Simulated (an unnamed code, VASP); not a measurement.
## Zr2HS4 in VASP and in the unnamed code

```
S Zr H
1.0
     7.29768    0.00000    0.00000
    -3.64884    6.31997    0.00000
     0.00000    0.00000   20.91715
S Zr H
8 4 2
Cartesian
  1.8244 1.0533 4.0000
  0.0000 4.2133 4.0000
  5.4733 1.0533 4.0000
  3.6488 4.2133 4.0000
  0.0000 2.1067 6.9172
  -1.8244 5.2666 6.9172
  3.6488 2.1067 6.9172
  1.8244 5.2666 6.9172
  0.0000 0.0000 5.4586
  -1.8244 3.1600 5.4586
  3.6488 0.0000 5.4586
  1.8244 3.1600 5.4586
  -0.5114 4.5086 8.6472
  0.5114 3.9181 8.6472
```

Alike in both runs: task single point; functional PBE; dispersion D3(BJ); k mesh 6 × 6 × 1; occupations gaussian, width 0.05 eV; no spin polarisation.

```csv
,VASP,unnamed code
version,VASP 6.6.1,unnamed code
potentials or method,"VASP PAW PBE potentials, release 64 (S, Zr_sv, H)","scalar-relativistic, plane waves, PAW"
plane-wave cutoff (eV),400,420
valence electrons in the cell,98,98
```

|  | VASP | unnamed code | unnamed code less VASP |
| --- | --- | --- | --- |
| gap on the k mesh at the Fermi level (eV) | 1.10 | 1.11 | +0.003 |
| least direct gap on the mesh (eV) | 1.10 | 1.11 | +0.003 |
| rms of the force components (eV/Å) | 0.932 | 0.930 | -0.0020 |

How long it took:

|  | VASP | unnamed code |
| --- | --- | --- |
| wall time | not given | 57 s |
| run on | 1 core | 2 threads |
| processor | Intel Xeon Platinum 8259CL (Skylake/Cascade Lake) | Arm Neoverse V1 |
| launch command | `mpirun -np 1 vasp_std > vasp.out` | `dft run input.yaml --threads 2 --pin off --max-ram 6144MiB --backend cpu --events-out ev --progress --plain --runs-dir out` |

Each time is that of a single run on a shared host, so it is rough. A run may also have computed things that aren't shown. The unnamed code was a development build.
